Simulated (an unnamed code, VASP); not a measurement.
# WSe2 in VASP and in the unnamed code

The input INCAR:

```
SYSTEM = WSe2
ALGO     = Normal         ! electronic algorithm
EDIFF    = 1E-6           ! SCF threshold, eV
ENCUT    = 500            ! plane-wave cutoff, eV
GGA_COMPAT= .False.      
ISIF     = 2              ! what is computed and relaxed
ISMEAR   = 0              ! smearing method
LASPH    = .True.         ! aspherical terms in the spheres
LCHARG   = .True.         ! write CHGCAR
LELF     = .True.         ! ELF
LREAL    = .False.        ! projectors in reciprocal space
LVHAR    = .True.       
LWAVE    = .False.        ! write WAVECAR
NBANDS   = 20             ! bands
NELM     = 120            ! most SCF steps
PREC     = Accurate       ! precision mode
SIGMA    = 0.05           ! smearing width, eV
```

The input KPOINTS:

```
k-points
0
Gamma
  9 9 2
  0 0 0
```

POSCAR

```
WSe2
1.0
    3.3340930645      0.0000000000      0.0000000000
   -1.6670465323      2.8874092925      0.0000000000
    0.0000000000      0.0000000000     16.6603124568
W Se
1 2
Direct
    0.0000000000      0.0000000000     -0.0030940386
    0.3333333333      0.6666666667      0.1035294014
    0.3333333333      0.6666666667      0.9036733446
```

Input for the unnamed code:

```yaml
crystal:
  lattice:
    - [3.3340930645, 0.0, 0.0]
    - [-1.6670465323, 2.8874092925, 0.0]
    - [0.0, 0.0, 16.6603124568]
  atoms:
    - { symbol: W, position: [0.0, 0.0, -0.0030940386] }
    - { symbol: Se, position: [0.3333333333, 0.6666666667, 0.1035294014] }
    - { symbol: Se, position: [0.3333333333, 0.6666666667, 0.9036733446] }
basis:
  ecutwfc: 420
kpoints:
  mp_grid: { grid: [9, 9, 2] }
hamiltonian:
  xc: lda
  pseudopotentials: { kind: paw, paw: { folder: soft_1 } }
scf:
  occupations: { method: gaussian, width: 0.05 }
output:
  forces: true
  stress: true
  eigenvalues: true
```

Change from the starting cell: mode 9 frozen in at -0.060 Å, equal normal strain along x and y +0.0267.

Alike in both runs: task single point; functional LDA; k mesh 9 × 9 × 2; occupations gaussian, width 0.05 eV; no spin polarisation.

```csv
,VASP,unnamed code
version,VASP 6.6.1,unnamed code
potentials or method,"VASP PAW LDA potentials, release 64 (W_sv, Se), cutoff 500 eV","scalar-relativistic, plane waves, PAW"
valence electrons in the cell,26,46
```

|  | VASP | unnamed code | unnamed code less VASP |
| --- | --- | --- | --- |
| gap on the k mesh at the Fermi level (eV) | 1.48 | 1.48 | -0.003 |
| least direct gap on the mesh (eV) | 1.48 | 1.48 | -0.003 |
| rms of the force components (eV/Å) | 1.238 | 1.230 | -0.0084 |

LDA's correlation is that of Perdew and Zunger in VASP and of Perdew and Wang (1992) in the unnamed code. Atom by atom the forces differ by 0.046 eV/Å (rms over components). VASP's potentials hold 26 valence electrons a cell and the unnamed code's 46, so a difference there can come from the potentials and not from the codes.

Spin-orbit coupling is off throughout.

Cost of the runs:

- unnamed code: 16 s of wall time on 1 thread of an Arm Neoverse N1, started by `dft run input.yaml --threads 1 --pin off --max-ram 2048MiB --backend cpu --events-out ev --progress --plain --runs-dir out`.

Each time is that of a single run on a shared host, so it is rough. A time includes anything else that the run computed. The unnamed code was a development build.
